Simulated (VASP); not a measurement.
# Hf (P6_3/mmc) in VASP: notebook

Hf is run at these levels: PBEsol; tasks: electric field gradients.

Everything below comes from runs of VASP 6.6.1. Logs are shortened: lines on timing, memory, paths and dates and some standing lists are left out, and cuts for length are marked.

## 1. The cell of the first run

The structure is hexagonal, space group P6_3/mmc (No. 194). Conventional cell: a = 3.197 Å, b = 3.197 Å, c = 5.058 Å, α = 90.00°, β = 90.00°, γ = 120.00°. Hf (site symmetry -6m2) has 12 Hf at 3.13 to 3.20 Å within 4.1 Å.

## 2. Electric field gradients, PBEsol

INCAR

```
PREC = Accurate
ENCUT = 400
EDIFF = 1E-8
ISMEAR = -1
SIGMA = 0.05
LREAL = F
LASPH = T
NELM = 120
ALGO = Normal
ISIF = 2
LWAVE = F
LCHARG = F
GGA = PS
LEFG = T
NBANDS = 17
GGA_COMPAT = F
```

KPOINTS

```
regular mesh
0
Gamma
  6 6 3
```

POSCAR

```
Hf
1.0
    3.1967000000      0.0000000000      0.0000000000
   -1.5983500000      2.7684234083      0.0000000000
    0.0000000000      0.0000000000      5.0578000000
Hf
2
Direct
    0.3333333333      0.6666666667      0.2500000000
    0.6666666667      0.3333333333      0.7500000000
```

Potentials or basis: VASP PAW PBE potentials, release 64 (Hf_pv).

Launch:

```bash
cat potpaw_PBE.64/Hf_pv/POTCAR > POTCAR
mpirun -np 1 vasp_std > vasp.out
```

OUTCAR:

```text
PREC = Accurate
   ENCUT = 400
   EDIFF = 1E-8
   ISMEAR = -1
   LREAL = F
   LASPH = T
   NELM = 120
   ISIF = 2
   GGA = PS

 ion  position               nearest neighbor table
   1  0.333  0.667  0.250-   2 3.13   2 3.13   2 3.13   2 3.13   2 3.13   2 3.13
   2  0.667  0.333  0.750-   1 3.13   1 3.13   1 3.13   1 3.13   1 3.13   1 3.13

  LATTYP: Found a hexagonal cell.
 ALAT       =     3.1967000000
 C/A-ratio  =     1.5821941377

  Lattice vectors:

 A1 = (   3.1967000000,   0.0000000000,   0.0000000000)
 A2 = (  -1.5983500000,   2.7684234083,   0.0000000000)
 A3 = (   0.0000000000,   0.0000000000,   5.0578000000)

Analysis of symmetry for initial positions (statically):
=====================================================================
 Subroutine PRICEL returns:
 Original cell was already a primitive cell.

 Routine SETGRP: Setting up the symmetry group for a
 hexagonal supercell.

 Subroutine GETGRP returns: Found 24 space group operations
 (whereof 12 operations were pure point group operations)
 out of a pool of 24 trial point group operations.

The static configuration has the point symmetry D_3d.
 The point group associated with its full space group is D_6h.

Analysis of symmetry for dynamics (positions and initial velocities):
=====================================================================
 Subroutine PRICEL returns:
 Original cell was already a primitive cell.

 Routine SETGRP: Setting up the symmetry group for a
 hexagonal supercell.

 Subroutine GETGRP returns: Found 24 space group operations
 (whereof 12 operations were pure point group operations)
 out of a pool of 24 trial point group operations.

The dynamic configuration has the point symmetry D_3d.
 The point group associated with its full space group is D_6h.

 Subroutine INISYM returns: Found 24 space group operations
 (whereof 12 operations are pure point group operations),
 and found     1 'primitive' translations

----------------------------------------------------------------------------------------

                                     Primitive cell

  volume of cell :      44.7606

  direct lattice vectors                    reciprocal lattice vectors
     3.196700000  0.000000000  0.000000000     0.312822598  0.180608211  0.000000000
[... 114 lines left out ...]

 Free energy of the ion-electron system (eV)
  ---------------------------------------------------
  ext. energy  EPLUGINS =         0.00000000
  ---------------------------------------------------
  free energy    TOTEN  =       -20.93902833 eV

  energy without entropy =      -20.91470404  energy(sigma->0) =      -20.92686619

 E-fermi :   4.8194     XC(G=0): -11.3904

 val. band max:        4.7265334741   @ k =   0.1667  -0.0000   0.0000
 cond. band min:       4.8590664499   @ k =   0.3333   0.1667   0.3333
 fundamental gap:      0.1325329759
 Fermi energy:         4.8194492267

 k-point     1 :       0.0000    0.0000    0.0000
  band No.  band energies     occupation
      1     -26.2741      2.00000
      2     -25.5330      2.00000
      3     -25.5330      2.00000
      4     -25.4043      2.00000
      5     -25.4043      2.00000
      6     -25.4021      2.00000
[... 257 lines left out ...]
      4     -25.7923      2.00000
      5     -25.5750      2.00000
      6     -25.5750      2.00000
[... 9 lines left out ...]
     16       9.9070      0.00000
     17      11.9264      0.00000

------------------------ aborting loop because EDIFF is reached ----------------------------------------

  FORCE on cell =-STRESS in cart. coord.  units (eV):
  Direction    XX          YY          ZZ          XY          YZ          ZX
  --------------------------------------------------------------------------------------
  -------------------------------------------------------------------------------------
  Total       -1.0248766     -1.0248766     -0.9270938      0.0000000      0.0000000      0.0000000
  in kB      -36.6847977    -36.6847977    -33.1847252      0.0000000      0.0000000      0.0000000
  external PRESSURE =     -35.5181069 kB  Pullay stress =       0.0000000 kB

 VOLUME and BASIS-vectors are now :
 -----------------------------------------------------------------------------
  energy-cutoff  :      400.00
  volume of cell :       44.76
      direct lattice vectors                 reciprocal lattice vectors
     3.196700000  0.000000000  0.000000000     0.312822598  0.180608211  0.000000000
    -1.598350000  2.768423408  0.000000000     0.000000000  0.361216423  0.000000000
     0.000000000  0.000000000  5.057800000     0.000000000  0.000000000  0.197714421

 POSITION                                       TOTAL-FORCE (eV/Angst)
 -----------------------------------------------------------------------------------
     -0.00000      1.84562      1.26445        -0.000000     -0.000000      0.000000
      1.59835      0.92281      3.79335         0.000000      0.000000      0.000000
 -----------------------------------------------------------------------------------
    total drift:                               -0.000000      0.000000     -0.000000

  FREE ENERGIE OF THE ION-ELECTRON SYSTEM (eV)
  ---------------------------------------------------
  free  energy   TOTEN  =       -20.9390283311 eV

  energy  without entropy=      -20.9147040392  energy(sigma->0) =      -20.92686619

 Electric field gradients (V/A^2)
---------------------------------------------------------------------
 ion       V_xx      V_yy      V_zz      V_xy      V_xz      V_yz
---------------------------------------------------------------------
   1     -29.753   -29.753    59.506     0.000     0.000    -0.000
   2     -29.753   -29.753    59.506     0.000    -0.000     0.000
---------------------------------------------------------------------

 Electric field gradients after diagonalization (V/A^2)
 (convention: |V_zz| > |V_xx| > |V_yy|)
----------------------------------------------------------------------
 ion       V_xx      V_yy      V_zz     asymmetry (V_yy - V_xx)/ V_zz
----------------------------------------------------------------------
   1     -29.754   -29.752    59.506       0.000
   2     -29.754   -29.752    59.506       0.000
----------------------------------------------------------------------

           NMR quadrupolar parameters

 Cq : quadrupolar parameter    Cq=e*Q*V_zz/h
 eta: asymmetry parameters     (V_yy - V_xx)/ V_zz
 Q  : nuclear electric quadrupole moment in mb (millibarn)
----------------------------------------------------------------------
 ion       Cq(MHz)       eta       Q (mb)
----------------------------------------------------------------------
   1       0.144       0.000       1.000
   2       0.144       0.000       1.000
----------------------------------------------------------------------
```

Run time: 18 s. Hardware: 1 thread of Intel Xeon 8481C, shared host; peak memory 0.15 GiB.

Results:

- Free energy: -20.9390 eV
- Pressure: -3.6 GPa
- Band gap on the k mesh: zero (bands 10 and 11 overlap by 1.24 eV)
- Largest electric field gradient by atom: Hf +59.5 V/Å²

Levels at points of the mesh, in eV from the Fermi level:
```tsv
k point	band 8	band 9	band 10	band 11	band 12	band 13
(0.00, 0.00, 0.00)	-3.78	0.61	1.10	1.10	1.38	1.92
(0.50, 0.00, 0.00)	-2.82	-2.29	-0.85	0.71	0.80	1.60
```

Electric field gradients, principal values (V/Å²):
```tsv
atom	least	middle	greatest (by size)
1 Hf	-29.752	-29.754	59.506
2 Hf	-29.752	-29.754	59.506
```

Caveat: the k points lie up to 0.41 Å⁻¹ apart, too coarse for converged energies and pressures of a metal; without QUAD_EFG the Cq values of the log hold for a quadrupole moment of 1 mb, not for the nuclei; the PAW data sets were made with another functional, which shifts forces and pressure a little; spin-orbit coupling is left out, which moves the levels of the heavy elements.

## 3. Electric field gradients, PBEsol

INCAR

```
SYSTEM = Hf
PREC     = Accurate       ! precision mode
ENCUT    = 400            ! plane-wave cutoff, eV
EDIFF    = 1E-8           ! SCF threshold, eV
ISMEAR   = -1             ! smearing method
SIGMA    = 0.05           ! smearing width, eV
LREAL    = .FALSE.        ! projectors in reciprocal space
LASPH    = .TRUE.         ! aspherical terms in the spheres
NELM     = 120            ! most SCF steps
ALGO     = Normal         ! electronic algorithm
ISIF     = 2              ! what is computed and relaxed
LWAVE    = .FALSE.        ! write WAVECAR
LCHARG   = .FALSE.        ! write CHGCAR
GGA      = PS             ! functional
LEFG     = .TRUE.       
NBANDS   = 17             ! bands
GGA_COMPAT= .FALSE.
```

KPOINTS

```
Automatic mesh
0
G
  12 12 7
  0 0 0
```

POSCAR is that of step 2.

Potentials or basis: VASP PAW PBE potentials, release 64 (Hf_pv).

Launch:

```bash
cat potpaw_PBE.64/Hf_pv/POTCAR > POTCAR
mpirun -np 1 vasp_std > vasp.out
```

OUTCAR:

```text
SYSTEM = Hf
   PREC = Accurate
   ENCUT = 400
   EDIFF = 1E-8
   ISMEAR = -1
   LREAL = .FALSE.
   LASPH = .TRUE.
   NELM = 120
   ISIF = 2
   GGA = PS

 ion  position               nearest neighbor table
   1  0.333  0.667  0.250-   2 3.13   2 3.13   2 3.13   2 3.13   2 3.13   2 3.13
   2  0.667  0.333  0.750-   1 3.13   1 3.13   1 3.13   1 3.13   1 3.13   1 3.13

  LATTYP: Found a hexagonal cell.
 ALAT       =     3.1967000000
 C/A-ratio  =     1.5821941377

  Lattice vectors:

 A1 = (   3.1967000000,   0.0000000000,   0.0000000000)
 A2 = (  -1.5983500000,   2.7684234083,   0.0000000000)
 A3 = (   0.0000000000,   0.0000000000,   5.0578000000)

Analysis of symmetry for initial positions (statically):
=====================================================================
 Subroutine PRICEL returns:
 Original cell was already a primitive cell.

 Routine SETGRP: Setting up the symmetry group for a
 hexagonal supercell.

 Subroutine GETGRP returns: Found 24 space group operations
 (whereof 12 operations were pure point group operations)
 out of a pool of 24 trial point group operations.

The static configuration has the point symmetry D_3d.
 The point group associated with its full space group is D_6h.

Analysis of symmetry for dynamics (positions and initial velocities):
=====================================================================
 Subroutine PRICEL returns:
 Original cell was already a primitive cell.

 Routine SETGRP: Setting up the symmetry group for a
 hexagonal supercell.

 Subroutine GETGRP returns: Found 24 space group operations
 (whereof 12 operations were pure point group operations)
[... 161 lines left out ...]
      2     -25.5276      2.00000
      3     -25.5276      2.00000
      4     -25.4003      2.00000
      5     -25.3989      2.00000
      6     -25.3989      2.00000
[... 457 lines left out ...]
      4     -25.6526      2.00000
      5     -25.5265      2.00000
      6     -25.4746      2.00000
[... 9 lines left out ...]
     16       9.2480      0.00000
     17      10.9266      0.00000

 [... further k-points ...]

------------------------ aborting loop because EDIFF is reached ----------------------------------------

  FORCE on cell =-STRESS in cart. coord.  units (eV):
  Direction    XX          YY          ZZ          XY          YZ          ZX
  --------------------------------------------------------------------------------------
  -------------------------------------------------------------------------------------
  Total       -1.1452831     -1.1452831     -1.2045337      0.0000000      0.0000000     -0.0000000
  in kB      -40.9946702    -40.9946702    -43.1155060      0.0000000      0.0000000     -0.0000000
  external PRESSURE =     -41.7016155 kB  Pullay stress =       0.0000000 kB

 VOLUME and BASIS-vectors are now :
 -----------------------------------------------------------------------------
  energy-cutoff  :      400.00
  volume of cell :       44.76
      direct lattice vectors                 reciprocal lattice vectors
     3.196700000  0.000000000  0.000000000     0.312822598  0.180608211  0.000000000
    -1.598350000  2.768423408  0.000000000     0.000000000  0.361216423  0.000000000
     0.000000000  0.000000000  5.057800000     0.000000000  0.000000000  0.197714421

 POSITION                                       TOTAL-FORCE (eV/Angst)
 -----------------------------------------------------------------------------------
     -0.00000      1.84562      1.26445        -0.000000      0.000000      0.000000
      1.59835      0.92281      3.79335         0.000000     -0.000000      0.000000
 -----------------------------------------------------------------------------------
    total drift:                               -0.000000      0.000000     -0.000000

  FREE ENERGIE OF THE ION-ELECTRON SYSTEM (eV)
  ---------------------------------------------------
  free  energy   TOTEN  =       -20.9886218053 eV

  energy  without entropy=      -20.9754170699  energy(sigma->0) =      -20.98201944

 Electric field gradients (V/A^2)
---------------------------------------------------------------------
 ion       V_xx      V_yy      V_zz      V_xy      V_xz      V_yz
---------------------------------------------------------------------
   1     -41.390   -41.389    82.779     0.000     0.000    -0.000
   2     -41.390   -41.389    82.779     0.000    -0.000     0.000
---------------------------------------------------------------------

 Electric field gradients after diagonalization (V/A^2)
 (convention: |V_zz| > |V_xx| > |V_yy|)
----------------------------------------------------------------------
 ion       V_xx      V_yy      V_zz     asymmetry (V_yy - V_xx)/ V_zz
----------------------------------------------------------------------
   1     -41.390   -41.389    82.779       0.000
   2     -41.390   -41.389    82.779       0.000
----------------------------------------------------------------------

           NMR quadrupolar parameters

 Cq : quadrupolar parameter    Cq=e*Q*V_zz/h
 eta: asymmetry parameters     (V_yy - V_xx)/ V_zz
 Q  : nuclear electric quadrupole moment in mb (millibarn)
----------------------------------------------------------------------
 ion       Cq(MHz)       eta       Q (mb)
----------------------------------------------------------------------
   1       0.200       0.000       1.000
   2       0.200       0.000       1.000
----------------------------------------------------------------------
```

OSZICAR:

```text
N       E                     dE             d eps       ncg     rms          rms(c)
DAV:   1     0.440268115545E+02    0.44027E+02   -0.99325E+03  2584   0.920E+02
DAV:   2    -0.200716417710E+02   -0.64098E+02   -0.62484E+02  3351   0.223E+02
DAV:   3    -0.217746883497E+02   -0.17030E+01   -0.16949E+01  3361   0.253E+01
DAV:   4    -0.217888150385E+02   -0.14127E-01   -0.14120E-01  3257   0.277E+00
DAV:   5    -0.217889619610E+02   -0.14692E-03   -0.14690E-03  3358   0.247E-01    0.654E+01
DAV:   6    -0.212029887010E+02    0.58597E+00   -0.53719E-01  3098   0.455E+00    0.387E+01
DAV:   7    -0.209997413906E+02    0.20325E+00   -0.87723E-01  3173   0.559E+00    0.185E+00
DAV:   8    -0.209885264295E+02    0.11215E-01   -0.55598E-02  2988   0.152E+00    0.348E-01
DAV:   9    -0.209886312249E+02   -0.10480E-03   -0.12234E-03  3495   0.245E-01    0.192E-01
DAV:  10    -0.209886213942E+02    0.98307E-05   -0.55254E-05  3119   0.500E-02    0.216E-01
DAV:  11    -0.209886217171E+02   -0.32288E-06   -0.54483E-06  3419   0.154E-02    0.138E-02
DAV:  12    -0.209886218707E+02   -0.15362E-06   -0.42805E-07  3125   0.422E-03    0.416E-03
DAV:  13    -0.209886218113E+02    0.59410E-07   -0.16465E-08  2418   0.948E-04    0.674E-04
DAV:  14    -0.209886218053E+02    0.59456E-08   -0.14453E-09  1855   0.311E-04
   1 F= -.20988622E+02 E0= -.20982019E+02  d E =-.132047E-01
```

It took 33 s on 1 thread of Intel Xeon (Emerald Rapids), shared host; peak memory 0.17 GiB.

What came out:

| Quantity | Value |
| --- | --- |
| Free energy | -20.9886 eV |
| Pressure | -4.2 GPa |
| Band gap on the k mesh | zero (bands 10 and 11 overlap by 1.47 eV) |
| Largest electric field gradient by atom | Hf +82.8 V/Å² |

Stress tensor (GPa, compression positive):
```
-4.10  0.00  0.00
 0.00 -4.10  0.00
 0.00  0.00 -4.31
```

Electric field gradients, principal values (V/Å²):
```csv
atom,least,middle,greatest (by size)
1 Hf,-41.389,-41.390,82.779
2 Hf,-41.389,-41.390,82.779
```

Caveat: the cell stands under tension; without QUAD_EFG the Cq values of the log hold for a quadrupole moment of 1 mb, not for the nuclei; the PAW data sets were made with another functional, which shifts forces and pressure a little; spin-orbit coupling is left out, which moves the levels of the heavy elements.

The gap in the log of VASP goes by the Fermi energy; the results here count the filled bands.